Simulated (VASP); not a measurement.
A run of VASP 6.6.1:

Contents of INCAR:

```
SYSTEM = CoO
PREC = Accurate ; ENCUT = 700
EDIFF = 1E-6 ; ISMEAR = -1
SIGMA = 0.05 ; LREAL = .FALSE.
LASPH = .TRUE. ; NELM = 200
ALGO = Normal ; ISIF = 2
LWAVE = .FALSE. ; LCHARG = .TRUE.
ISPIN = 2 ; MAGMOM = 2 0
LORBIT = 11 ; LMAXMIX = 4
GGA = PE ; LELF = .TRUE.
LVHAR = .TRUE. ; NBANDS = 22
GGA_COMPAT = .FALSE.
```

The input KPOINTS:

```
regular mesh
0
G
  12 12 12
  0 0 0
```

Contents of POSCAR:

```
CoO
1.0
   -1.5080000000      1.5080000000      2.1072475377
    1.5080000000     -1.5080000000      2.1072475377
    1.5080000000      1.5080000000     -2.1072475377
Co O
1 1
Direct
    0.0000000000      0.0000000000      0.0000000000
    0.5000000000      0.5000000000      0.0000000000
```

Potentials or basis: VASP PAW PBE potentials, release 64 (Co_sv, O).

Run with:

```bash
$ cat potpaw_PBE.64/Co_sv/POTCAR potpaw_PBE.64/O/POTCAR > POTCAR
$ mpirun -np 1 vasp_std > vasp.out
```

Hardware: 1 thread of Intel(R) Xeon(R) Platinum 8375C CPU @ 2.90GHz (Ice Lake) (shared host).

Problem. How long does it take, and how much memory?

Solution. Wall time 6 min on 1 thread of Intel(R) Xeon(R) Platinum 8375C CPU @ 2.90GHz (Ice Lake), on a shared host, peak memory 0.29 GiB. Counts: scf iterations 18, k points 163.
